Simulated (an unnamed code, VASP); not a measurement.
## Two plane-wave programs on Si2P

The input INCAR:

```
PREC = Accurate
ENCUT = 600
EDIFF = 1E-7
ISMEAR = 0
SIGMA = 0.1
LREAL = False
LASPH = True
NELM = 100
ALGO = Normal
ISIF = 3
LWAVE = False
LCHARG = False
GGA = PE
IBRION = 2
NSW = 90
EDIFFG = -0.04
```

File KPOINTS:

```
Automatic mesh
0
Gamma
  6 6 4
```

Contents of POSCAR:

```
Si2P
1.0
    3.7255019600      0.0000000000      0.0000000000
    0.0000000000      3.7255019600      0.0000000000
    0.0000000000      0.0000000000      6.1352144600
Si P
4 2
Direct
    0.0000000000      0.0000000000      0.0000000000
    0.5000000000      0.5000000000      0.0000000000
    0.0000000000      0.5000000000      0.3300000100
    0.5000000000      0.0000000000      0.6699999900
    0.0000000000      0.5000000000      0.7350000100
    0.5000000000      0.0000000000      0.2649999900
```

Input for the unnamed code:

```yaml
crystal:
  lattice:
    - [3.72550196, 0.0, 0.0]
    - [0.0, 3.72550196, 0.0]
    - [0.0, 0.0, 6.13521446]
  atoms:
    - { symbol: Si, position: [0.0, 0.0, 0.0] }
    - { symbol: Si, position: [0.5, 0.5, 0.0] }
    - { symbol: Si, position: [0.0, 0.5, 0.33000001] }
    - { symbol: Si, position: [0.5, 0.0, 0.66999999] }
    - { symbol: P, position: [0.0, 0.5, 0.73500001] }
    - { symbol: P, position: [0.5, 0.0, 0.26499999] }
basis:
  ecutwfc: 420
kpoints:
  mp_grid: { grid: [6, 6, 4] }
hamiltonian:
  xc: pbe
scf:
  occupations: { method: gaussian, width: 0.1 }
  lower_state_search: "off"
output:
  forces: true
  stress: true
  eigenvalues: true
relax:
  adjacent_minimum: "off"
  f_tol: 0.04
  max_steps: 70
  cell: { stress_tol: 0.4 }
```

Change from the starting cell: species swapped into the Fe2As type (P4/nmm, No. 129).

Alike in both runs: task relaxation of cell and atoms; functional PBE; k mesh 6 × 6 × 4; occupations gaussian, width 0.1 eV; no spin polarisation.

|  | VASP | unnamed code |
| --- | --- | --- |
| version | VASP 6.6.1 | unnamed code |
| potentials or method | VASP PAW PBE potentials, release 64 (Si, P) | scalar-relativistic, plane waves, PAW |
| plane-wave cutoff (eV) | 600 | 420 |
| valence electrons in the cell | 26 | 26 |

The unnamed code gave:

| Property | Result |
| --- | --- |
| gap on the k mesh at the Fermi level, each at its own relaxed structure (eV) | none |
| relaxed volume (Å³/atom) | 16.71 |
| relaxed length of the cell vector where the two differ most in proportion (Å) | 8.417 |

Q: Estimate VASP's values.

A: gap on the k mesh at the Fermi level, each at its own relaxed structure (eV): none; relaxed volume (Å³/atom): 16.66; relaxed length of the cell vector where the two differ most in proportion (Å): 8.397.

A gap of «none» marks a metal or a gap that the smearing closes.

Noted on VASP's run: the volume moved by over 15 %.

Cost of the runs:

- unnamed code: 101 s of wall time on 1 thread of an AMD EPYC 7R43 (Zen 3), started by `dft run input.yaml --threads 1 --pin off --max-ram 2560MiB --backend cpu --events-out ev --progress --plain --runs-dir out`.

Each run was timed once on a host shared with other jobs, which can slow it. The unnamed code's time covers its whole relaxation, of 20 steps. The unnamed code was a development build.
